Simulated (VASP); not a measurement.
Ba: single point with r2SCAN

Crystal: Ba.

```xyz
4
Lattice="4.2458 -2.8062 0.0000 4.2458 2.8062 0.0000 0.0000 0.0000 11.4470" Properties=species:S:1:pos:R:3 pbc="T T T"
Ba    4.2458   -1.9643    1.3393
Ba    4.2458   -0.8418    7.0628
Ba    4.2458    1.9643   10.1077
Ba    4.2458    0.8418    4.3842
```

| Item | Value |
| --- | --- |
| Program | VASP 6.6.1 |
| Task | single point |
| Functional | r2SCAN |
| Potentials or basis | VASP PAW PBE potentials, release 64 (Ba_sv) |
| Cutoff | 550 eV |
| k mesh | 4 × 4 × 2 |
| Occupations | gaussian, width 0.1 eV |
| Spin | no spin polarisation |

| Item | Value |
| --- | --- |
| Pressure | 0.3 GPa |
| Largest force | 1.650 eV/Å |
| Band gap on the k mesh | zero (bands 20 and 21 overlap by 0.03 eV) |

Forces in eV/Å, atoms in the order of the input:
```
Ba   0.000  1.120  1.212
Ba   0.000 -1.120  1.212
Ba   0.000 -1.120 -1.212
Ba   0.000  1.120 -1.212
```

Stress tensor (GPa, compression positive):
```
-3.08  0.00  0.00
 0.00  0.37  0.00
 0.00  0.00  3.67
```

Levels at points of the mesh, in eV from the Fermi level:
| k point | band 16 | band 17 | band 18 | band 19 | band 20 | band 21 | band 22 | band 23 | band 24 | band 25 |
| --- | --- | --- | --- | --- | --- | --- | --- | --- | --- | --- |
| (0.00, 0.00, 0.00) | -14.23 | -2.59 | -1.34 | -1.08 | -0.73 | 0.49 | 1.00 | 1.01 | 1.03 | 1.07 |
| (0.50, 0.00, 0.00) | -14.27 | -0.69 | -0.69 | -0.47 | -0.47 | 0.48 | 0.48 | 0.80 | 0.80 | 1.11 |
| (0.50, 0.50, 0.00) | -14.24 | -0.92 | -0.72 | -0.26 | -0.02 | 0.01 | 0.10 | 0.31 | 0.35 | 1.01 |
| (0.00, 0.00, 0.50) | -14.28 | -2.17 | -2.17 | -0.64 | -0.64 | 0.60 | 0.60 | 0.96 | 0.96 | 1.60 |
| (0.50, 0.00, 0.50) | -14.28 | -0.72 | -0.72 | -0.43 | -0.43 | 0.46 | 0.46 | 0.52 | 0.52 | 1.36 |
| (0.50, 0.50, 0.50) | -14.29 | -0.48 | -0.48 | -0.33 | -0.33 | -0.02 | -0.02 | 0.21 | 0.21 | 0.80 |

It took 8 min on 1 thread of Intel Xeon 8481C (shared host), peak memory 0.44 GiB.

Caveat: the stress differs along the axes, from -3 to 4 GPa; the PAW data sets were made with another functional, which shifts forces and pressure a little; spin-orbit coupling is left out, which moves the levels of the heavy elements.
